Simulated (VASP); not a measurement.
# P (C2/m) in VASP: notebook, part 2 of 2

VASP 6.6.1.

**4. Single point, PBEsol (strain -0.050 along x and y, +0.000 along z)**

File INCAR:

```
SYSTEM = P
PREC = Accurate
ENCUT = 520
EDIFF = 1E-6
ISMEAR = 0
SIGMA = 0.05
LREAL = .False.
LASPH = .True.
NELM = 80
ALGO = Normal
ISIF = 2
LWAVE = .False.
LCHARG = .False.
GGA = PS
NBANDS = 30
```

File KPOINTS:

```
regular mesh
0
Gamma
  6 6 6
  0 0 0
```

File POSCAR:

```
P
1.0
    4.2906738628     -3.7866075200     -0.0096600381
    4.2906738628      3.7866075200     -0.0096600381
   -0.0317518223      0.0000000000      5.2942619569
P
8
Direct
    0.8512742797      0.8512742797      0.2375644293
    0.1487257203      0.1487257203      0.7624355707
    0.7191783959      0.7191783959      0.5855434286
    0.2808216041      0.2808216041      0.4144565714
    0.5015958456      0.7783891987      0.2493767515
    0.2216108013      0.4984041544      0.7506232485
    0.4984041544      0.2216108013      0.7506232485
    0.7783891987      0.5015958456      0.2493767515
```

Potentials or basis: VASP PAW PBE potentials, release 64 (P).

Command:

```sh
$ cat potpaw_PBE.64/P/POTCAR > POTCAR
$ mpirun -np 1 vasp_std > vasp.out
```

OUTCAR:

```text
SYSTEM = P
   PREC = Accurate
   ENCUT = 520
   EDIFF = 1E-6
   ISMEAR = 0
   LREAL = .False.
   LASPH = .True.
   NELM = 80
   ISIF = 2
   GGA = PS

 ion  position               nearest neighbor table
   1  0.851  0.851  0.238-   5 2.10   8 2.10   3 2.17
   2  0.149  0.149  0.762-   6 2.10   7 2.10   4 2.17
   3  0.719  0.719  0.586-   5 2.17   8 2.17   1 2.17
   4  0.281  0.281  0.414-   6 2.17   7 2.17   2 2.17
   5  0.502  0.778  0.249-   1 2.10   8 2.10   3 2.17
   6  0.222  0.498  0.751-   2 2.10   7 2.10   4 2.17
   7  0.498  0.222  0.751-   2 2.10   6 2.10   4 2.17
   8  0.778  0.502  0.249-   1 2.10   5 2.10   3 2.17

  LATTYP: Found a base centered monoclinic cell.
 ALAT       =     8.5813694742
 B/A-ratio  =     0.8825182347
 C/A-ratio  =     0.6169594709
 COS(beta)  =    -0.0082486372

  Lattice vectors:

 A1 = (   4.2906738628,  -3.7866075200,  -0.0096600381)
 A2 = (   4.2906738628,   3.7866075200,  -0.0096600381)
 A3 = (  -0.0317518223,   0.0000000000,   5.2942619569)

Analysis of symmetry for initial positions (statically):
=====================================================================
 Subroutine PRICEL returns:
 Original cell was already a primitive cell.

 Routine SETGRP: Setting up the symmetry group for a
 base centered monoclinic supercell.

 Subroutine GETGRP returns: Found  4 space group operations
 (whereof  4 operations were pure point group operations)
 out of a pool of  4 trial point group operations.

The static configuration has the point symmetry C_2h.

Analysis of symmetry for dynamics (positions and initial velocities):
=====================================================================
 Subroutine PRICEL returns:
 Original cell was already a primitive cell.

 Routine SETGRP: Setting up the symmetry group for a
[... 141 lines left out ...]
  Thomas-Fermi vector in A             =   2.139442
   LORBIT       =      0    0 simple, 1 ext, 2 COOP (PROOUT), +10 PAW based schemes
   GGA     = PS    functional components
   LHFCALC =     F    Hartree Fock is set to
   AEXX    =    0.0000 exact exchange contribution
   IVDW    =     0    specifies the selected vdW correction
   LEPSILON=     F    determine dielectric tensor
   LRPA    =     F    only Hartree local field effects (RPA)
 non-spin polarized calculation
 Gauss-broadening in eV      SIGMA  =   0.05
  energy-cutoff  :      520.00
  volume of cell :      172.03
 maximum number of plane-waves:      4655
 NGX is ok and might be reduce to    48

 number of electron      39.9999998 magnetization

 Free energy of the ion-electron system (eV)
  ---------------------------------------------------
  ext. energy  EPLUGINS =         0.00000000
  ---------------------------------------------------
  free energy    TOTEN  =       -43.94691793 eV

  energy without entropy =      -43.94691793  energy(sigma->0) =      -43.94691793

 E-fermi :   3.7847     XC(G=0):  -9.3147

 val. band max:        3.5394717068   @ k =  -0.1667   0.1667   0.5000
 cond. band min:       5.4809004570   @ k =   0.0000   0.0000   0.0000
 fundamental gap:      1.9414287502
 Fermi energy:         3.7846972912

 k-point     1 :       0.0000    0.0000    0.0000
  band No.  band energies     occupation
      1     -12.0611      2.00000
      2     -11.5510      2.00000
      3      -4.9042      2.00000
      4      -4.7082      2.00000
      5      -4.6170      2.00000
      6      -4.4211      2.00000
[... 781 lines left out ...]
     29       9.3882      0.00000
     30       9.5458      0.00000

 [... further k-points ...]

------------------------ aborting loop because EDIFF is reached ----------------------------------------

  FORCE on cell =-STRESS in cart. coord.  units (eV):
  Direction    XX          YY          ZZ          XY          YZ          ZX
  --------------------------------------------------------------------------------------
  -------------------------------------------------------------------------------------
  Total       11.1757732     11.3447765      2.7081341      0.0000000      0.0000000     -0.1901385
  in kB      104.0837205    105.6577046     25.2217607      0.0000000      0.0000000     -1.7708235
  external PRESSURE =      78.3210619 kB  Pullay stress =       0.0000000 kB

 VOLUME and BASIS-vectors are now :
 -----------------------------------------------------------------------------
  energy-cutoff  :      520.00
  volume of cell :      172.03
      direct lattice vectors                 reciprocal lattice vectors
     4.290673863 -3.786607520 -0.009660038     0.116533386 -0.132044316  0.000698898
     4.290673863  3.786607520 -0.009660038     0.116533386  0.132044316  0.000698898
    -0.031751822  0.000000000  5.294261957     0.000425259  0.000000000  0.188886291

 POSITION                                       TOTAL-FORCE (eV/Angst)
 -----------------------------------------------------------------------------------
      7.29754      0.00000      1.24128         2.645102     -0.000000     -0.283442
      1.25206      0.00000      4.03366        -2.645102     -0.000000      0.283442
      6.15293      0.00000      3.08613         0.082730     -0.000000      0.547652
      2.39667      0.00000      2.18882        -0.082730     -0.000000     -0.547652
      5.48408      1.04811      1.30790        -1.356495      2.279345     -0.234854
      3.06552      1.04811      3.96704         1.356495      2.279345      0.234854
      3.06552     -1.04811      3.96704         1.356495     -2.279345      0.234854
      5.48408     -1.04811      1.30790        -1.356495     -2.279345     -0.234854
 -----------------------------------------------------------------------------------
    total drift:                                0.000000      0.000000      0.000000

  FREE ENERGIE OF THE ION-ELECTRON SYSTEM (eV)
  ---------------------------------------------------
  free  energy   TOTEN  =       -43.9469179312 eV

  energy  without entropy=      -43.9469179312  energy(sigma->0) =      -43.94691793
```

OSZICAR:

```text
N       E                     dE             d eps       ncg     rms          rms(c)
DAV:   1     0.160610437719E+03    0.16061E+03   -0.16545E+04  4080   0.113E+03
DAV:   2    -0.329434114247E+02   -0.19355E+03   -0.18642E+03  5154   0.188E+02
DAV:   3    -0.453591441465E+02   -0.12416E+02   -0.12285E+02  5096   0.495E+01
DAV:   4    -0.456002319232E+02   -0.24109E+00   -0.24043E+00  5512   0.806E+00
DAV:   5    -0.456049535704E+02   -0.47216E-02   -0.47202E-02  5326   0.112E+00    0.193E+01
DAV:   6    -0.440096718278E+02    0.15953E+01   -0.35260E+00  4632   0.784E+00    0.983E+00
DAV:   7    -0.439686643068E+02    0.41008E-01   -0.20580E+00  4904   0.540E+00    0.314E+00
DAV:   8    -0.439473412113E+02    0.21323E-01   -0.40380E-01  4668   0.282E+00    0.134E+00
DAV:   9    -0.439481809539E+02   -0.83974E-03   -0.29719E-02  4904   0.908E-01    0.379E-01
DAV:  10    -0.439469583283E+02    0.12226E-02   -0.30184E-03  5294   0.311E-01    0.225E-01
DAV:  11    -0.439470760940E+02   -0.11777E-03   -0.36696E-03  4794   0.247E-01    0.157E-01
DAV:  12    -0.439469226501E+02    0.15344E-03   -0.72687E-04  4722   0.132E-01    0.988E-02
DAV:  13    -0.439469346184E+02   -0.11968E-04   -0.49161E-05  5086   0.316E-02    0.213E-02
DAV:  14    -0.439469173009E+02    0.17317E-04   -0.71546E-05  4686   0.343E-02    0.263E-02
DAV:  15    -0.439469179935E+02   -0.69260E-06   -0.14022E-05  4980   0.153E-02    0.566E-03
DAV:  16    -0.439469179312E+02    0.62305E-07   -0.37308E-07  2916   0.318E-03
   1 F= -.43946918E+02 E0= -.43946918E+02  d E =-.938046E-14
```

stdout:

```text
POSCAR found type information on POSCAR P
 POSCAR found :  1 types and       8 ions
 scaLAPACK will be used
 -----------------------------------------------------------------------------
|                                                                             |
|                                                                             |
|     You enforced a specific xc type in the INCAR file but a different       |
|     I HOPE YOU KNOW WHAT YOU ARE DOING!                                     |
|                                                                             |
 -----------------------------------------------------------------------------

 LDA part: xc-table for (Slater+PW92), standard interpolation
 POSCAR, INCAR and KPOINTS ok, starting setup
 FFT: planning ... GRIDC
 FFT: planning ... GRID_SOFT
 FFT: planning ... GRID
 WAVECAR not read
 entering main loop
```

Run time: 3.7 min. Hardware: 1 thread of AMD EPYC 9R45 (Zen 5), shared host; peak memory 0.38 GiB.

What came out:

- Free energy: -43.9469 eV
- Pressure: 7.8 GPa
- Largest force: 2.663 eV/Å
- Band gap on the k mesh: 1.94 eV (least direct gap 2.46 eV)

Forces on the atoms (eV/Å):
```
P    2.645  0.000 -0.283
P   -2.645  0.000  0.283
P    0.083  0.000  0.548
P   -0.083  0.000 -0.548
P   -1.356  2.279 -0.235
P    1.356  2.279  0.235
P    1.356 -2.279  0.235
P   -1.356 -2.279 -0.235
```

Stress tensor (GPa, compression positive):
```
10.41  0.00 -0.18
 0.00 10.57  0.00
-0.18  0.00  2.52
```

Levels at points of the mesh, in eV from the valence-band top:
| k point | band 17 | band 18 | band 19 | band 20 | band 21 | band 22 | band 23 | band 24 |
| --- | --- | --- | --- | --- | --- | --- | --- | --- |
| (0.00, 0.00, 0.00) | -1.10 | -1.04 | -0.98 | -0.54 | 1.94 | 2.92 | 2.94 | 3.06 |
| (0.50, 0.00, 0.00) | -0.93 | -0.84 | -0.77 | -0.67 | 2.78 | 2.88 | 3.46 | 3.63 |
| (0.50, 0.50, 0.00) | -1.10 | -1.01 | -0.52 | -0.47 | 2.90 | 3.14 | 3.27 | 3.32 |
| (0.00, 0.00, 0.50) | -1.26 | -1.14 | -0.70 | -0.68 | 3.21 | 3.71 | 3.72 | 3.85 |
| (0.50, 0.00, 0.50) | -0.86 | -0.59 | -0.22 | -0.03 | 2.61 | 3.00 | 3.73 | 3.85 |
| (0.50, 0.50, 0.50) | -0.91 | -0.87 | -0.76 | -0.71 | 2.84 | 2.98 | 3.09 | 3.39 |

Caveat: the cell differs from its parent crystal (strain -0.050 along x and y, +0.000 along z); the stress differs along the axes, from 3 to 11 GPa; this functional lacks dispersion, which holds the molecules together, so the pressure and a relaxed volume are unreliable; the PAW data sets were made with another functional, which shifts forces and pressure a little.

**5. The runs side by side**

| cell | gap on the mesh (eV) | pressure (GPa) | largest force (eV/Å) |
| --- | --- | --- | --- |
| a = 5.723, b = 5.723, c = 5.030 Å, angles 90.4, 90.4, 82.9°, 8 atoms | 1.97 | 12.7 | 3.25 |
| a = 5.723, b = 5.723, c = 5.162 Å, angles 90.4, 90.4, 82.9°, 8 atoms | 1.95 | 10.1 | 2.91 |
| a = 5.723, b = 5.723, c = 5.294 Å, angles 90.4, 90.4, 82.9°, 8 atoms | 1.94 | 7.8 | 2.66 |

Alike in all rows: task single point; level PBEsol; potentials or basis VASP PAW PBE potentials, release 64 (P); no spin polarisation; k mesh 6 × 6 × 6; cutoff (eV) 520; smearing gaussian 0.05 eV.

Caveats: this functional lacks dispersion, which holds the molecules together, so the pressure and a relaxed volume are unreliable; the PAW data sets were made with another functional, which shifts forces and pressure a little; the cell stands under pressure (at least some runs); the stress differs along the axes, from 3 to 11 GPa (at least some runs).

Total energies depend on the potentials used, so only differences within one code and one set of settings carry meaning.
